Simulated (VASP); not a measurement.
## CsBr: single point with PBE

The system is CsBr.

```
Cs Br
1.0
     4.32562    0.00000    0.00000
     0.00000    4.32562    0.00000
     0.00000    0.00000    4.32562
Cs Br
1 1
Direct
  0.99549 0.00143 0.00233
  0.50124 0.49995 0.50241
```

This cell differs from its parent crystal: atoms moved at random.

```
Program                : VASP 6.6.1
Task                   : single point
Functional             : PBE
Potentials or basis    : VASP PAW PBE potentials, release 64 (Cs_sv, Br)
Cutoff                 : 520 eV
k mesh                 : 5 × 5 × 5
Occupations            : gaussian, width 0.02 eV
Spin                   : no spin polarisation
Further INCAR settings : ALGO = Normal; EDIFF = 1e-07
```

The pressure is 0.7 GPa and the largest force is 0.020 eV/Å. The band gap on the k mesh is 4.42 eV.

Forces in eV/Å, atoms in the order of the input:
```
Cs   0.019 -0.005  0.000
Br  -0.019  0.005  0.000
```

Levels at points of the mesh, in eV from the valence-band top:
| k point | band 5 | band 6 | band 7 | band 8 | band 9 | band 10 | band 11 | band 12 |
| --- | --- | --- | --- | --- | --- | --- | --- | --- |
| (0.00, 0.00, 0.00) | -6.42 | 0.00 | 0.00 | 0.00 | 4.42 | 4.95 | 4.95 | 9.04 |

It took 18 s on 1 thread of Intel(R) Xeon(R) 6975P-C (Granite Rapids), with other jobs on the host, peak memory 0.21 GiB.

Caveat: the cell differs from its parent crystal (atoms moved at random); spin-orbit coupling is left out, which moves the levels of the heavy elements.
